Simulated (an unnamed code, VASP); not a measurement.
## CdTeH2: VASP beside the unnamed code

Contents of INCAR:

```
  PREC = Accurate
  ENCUT = 400
  EDIFF = 1E-6
  ISMEAR = 0
  SIGMA = 0.05
  LREAL = F
  LASPH = T
  NELM = 120
  ALGO = Normal
  ISIF = 2
  LWAVE = F
  LCHARG = F
  LDIPOL = T
  IDIPOL = 3
  DIPOL = 0.5 0.5 0.267
  GGA = PE
  IVDW = 12
  NBANDS = 18
  GGA_COMPAT = F
  NELMDL = -8
```

Contents of KPOINTS:

```
regular mesh
0
Gamma
  6 6 1
```

File POSCAR:

```
CdTeH2
1.0
    4.6795477151      0.0000000000      0.0000000000
   -2.3397738575      4.0526071995      0.0000000000
    0.0000000000      0.0000000000     18.5299487853
Cd Te H
1 1 2
Direct
    0.3333333333      0.6666666667      0.2444663414
    0.6666666667      0.3333333333      0.2158667596
   -0.0728543344      0.0728543344      0.3032900334
    0.0728543344     -0.0728543344      0.3032900334
```

Input for the unnamed code:

```yaml
crystal:
  lattice:
    - [4.6795477151, 0.0, 0.0]
    - [-2.3397738575, 4.0526071995, 0.0]
    - [0.0, 0.0, 18.5299487853]
  atoms:
    - { symbol: Cd, position: [0.3333333333, 0.6666666667, 0.2444663414] }
    - { symbol: Te, position: [0.6666666667, 0.3333333333, 0.2158667596] }
    - { symbol: H, position: [-0.0728543344, 0.0728543344, 0.3032900334] }
    - { symbol: H, position: [0.0728543344, -0.0728543344, 0.3032900334] }
basis:
  ecutwfc: 420
kpoints:
  mp_grid: { grid: [6, 6, 1] }
hamiltonian:
  xc: pbe
  pseudopotentials: { kind: paw, paw: { folder: soft_1 } }
  dispersion: d3bj
scf:
  occupations: { method: gaussian, width: 0.05 }
output:
  forces: true
  eigenvalues: true
efield:
  axis: 3
  dipole_correction: true
  ramp_width: 0.04
```

Alike in both runs: task single point; functional PBE; dispersion D3(BJ); k mesh 6 × 6 × 1; occupations gaussian, width 0.05 eV; no spin polarisation.

|  | VASP | unnamed code |
| --- | --- | --- |
| version | VASP 6.6.1 | unnamed code |
| potentials or method | VASP PAW PBE potentials, release 64 (Cd, Te, H), cutoff 400 eV | scalar-relativistic, plane waves, PAW |
| valence electrons in the cell | 20 | 38 |

The unnamed code gave:

* gap on the k mesh at the Fermi level (eV): 1.76
* least direct gap on the mesh (eV): 1.80
* rms of the force components (eV/Å): 1.522

Problem. Which values does VASP return?

Solution. gap on the k mesh at the Fermi level (eV): 1.75; least direct gap on the mesh (eV): 1.79; rms of the force components (eV/Å): 1.526.

Atom by atom the forces differ by 0.005 eV/Å (rms over components). VASP's potentials hold 20 valence electrons a cell and the unnamed code's 38, so a difference there can come from the potentials and not from the codes.

Spin-orbit coupling is off throughout.

Cost of the runs:

- unnamed code: 11 s of wall time on 1 thread of an Intel Xeon Platinum 8259CL (Skylake/Cascade Lake), started by `dft run input.yaml --threads 1 --pin off --max-ram 3072MiB --backend cpu --events-out ev --progress --plain --runs-dir out`.

Each run was timed once on a shared host, so it is rough. A time includes anything else that the run computed. The unnamed code was a development build. These times show the scale of the cost.
